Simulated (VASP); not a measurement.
Set up this calculation in VASP 6.6.1, as the native input.

```
Task                   : single point
Functional             : PBE
Potentials or basis    : VASP PAW PBE potentials, release 64 (Al, Co, Ru_pv)
Cutoff                 : 520 eV
k mesh                 : 6 × 4 × 4
Occupations            : gaussian, width 0.2 eV
Spin                   : no spin polarisation
Dipole correction      : no
Further INCAR settings : ALGO = Fast; EDIFF = 1e-07; NBANDS = 58
```

The structure of Al3CoRu2 lies in POSCAR:

```
Al3CoRu2
1.0
   -2.0927218964      3.6247006506      0.0000000000
    0.0000000000      0.0000000000      5.1306291521
    6.2781656891      3.6247006506      0.0000000000
Al Co Ru
6 2 4
Direct
    1.0000000000      0.8364416878      0.3333333333
    0.5000000000      0.8364416878      0.8333333333
    0.5000000000      0.1635583122      0.1666666667
    1.0000000000      0.1635583122      0.6666666667
    1.0000000000      0.5000000000      0.0000000000
    0.5000000000      0.5000000000      0.5000000000
    0.5000000000      0.0000000000      0.5000000000
    0.0000000000      0.0000000000      0.0000000000
    1.0000000000      0.3285114865      0.3333333333
    0.5000000000      0.3285114865      0.8333333333
    0.5000000000      0.6714885135      0.1666666667
    1.0000000000      0.6714885135      0.6666666667
```

These files were run (other wordings do the same):

INCAR

```
SYSTEM = Al3CoRu2
PREC = Accurate
ENCUT = 520
EDIFF = 1E-7
ISMEAR = 0
SIGMA = 0.2
LREAL = .False.
LASPH = .True.
NELM = 100
ALGO = Fast
ISIF = 2
LWAVE = .False.
LCHARG = .False.
GGA = PE
NBANDS = 58
```

KPOINTS

```
Automatic mesh
0
Gamma
  6 4 4
  0 0 0
```

Potentials or basis: VASP PAW PBE potentials, release 64 (Al, Co, Ru_pv).

Command:

```sh
$ cat potpaw_PBE.64/Al/POTCAR potpaw_PBE.64/Co/POTCAR potpaw_PBE.64/Ru_pv/POTCAR > POTCAR
$ mpirun -np 1 vasp_std > vasp.out
```

It gave:

The pressure is 0.0 GPa and the largest force is 0.017 eV/Å. The band gap on the k mesh is zero (band 46 reaches 11.31 eV, above the bottom of band 47 at 9.73 eV).

It took 10 min on 1 thread of Intel Xeon 6975P-C, on a shared host, peak memory 0.43 GiB.
